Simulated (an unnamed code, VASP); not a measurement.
**SnTe5: VASP beside the unnamed code**

```
Sn Te
1.0
     3.37270    1.94723    6.35272
    -3.37270    1.94723    6.35272
     0.00000   -3.89446    6.35272
Sn Te
1 5
Direct
  0.50000 0.50000 0.50000
  0.33979 0.00000 0.66021
  0.83330 0.83330 0.83330
  0.00000 0.66021 0.33979
  0.66021 0.33979 0.00000
  0.16670 0.16670 0.16670
```

Change from the starting cell: species swapped into the Mg5Zn type (R32, No. 155).

Alike in both runs: task relaxation of cell and atoms; functional PBE; k mesh 3 × 3 × 3; occupations gaussian, width 0.1 eV; no spin polarisation.

```csv
,VASP,unnamed code
version,VASP 6.6.1,unnamed code
potentials or method,"VASP PAW PBE potentials, release 64 (Sn_d, Te), cutoff 600 eV","scalar-relativistic, plane waves, PAW"
valence electrons in the cell,44,94
```

The unnamed code gave:

```
gap on the k mesh at the Fermi level, each at its own relaxed structure (eV) : none
relaxed volume (Å³/atom)                                                     : 32.30
relaxed cell length with the largest relative difference (Å)                 : 6.012
```

Question: What did VASP give for the same quantities?

Answer: gap on the k mesh at the Fermi level, each at its own relaxed structure (eV): none; relaxed volume (Å³/atom): 32.18; relaxed cell length with the largest relative difference (Å): 6.005.

A gap of «none» marks a metal or a gap that the smearing closes. VASP's potentials hold 44 valence electrons a cell and the unnamed code's 94, so a difference there can come from the potentials and not from the codes.

The k mesh is coarse, so the values compare programs but aren't converged. Spin-orbit coupling is off throughout. Noted on VASP's run: the volume moved by over 15 %.

Cost of the runs:

|  | VASP | unnamed code |
| --- | --- | --- |
| wall time | not given | 166 s |
| run on | 1 core | 1 thread |
| processor | AMD EPYC 7R13 (Zen 3) | Intel Xeon at 2.7 GHz |
| launch command | `mpirun -np 1 vasp_std > vasp.out` | `dft run input.yaml --threads 1 --pin off --max-ram 2560MiB --backend cpu --events-out ev --progress --plain --runs-dir out` |

Each time is that of a single run on a host shared with other jobs, which can slow it. The unnamed code's time covers its whole relaxation, of 14 steps. The unnamed code was a development build.
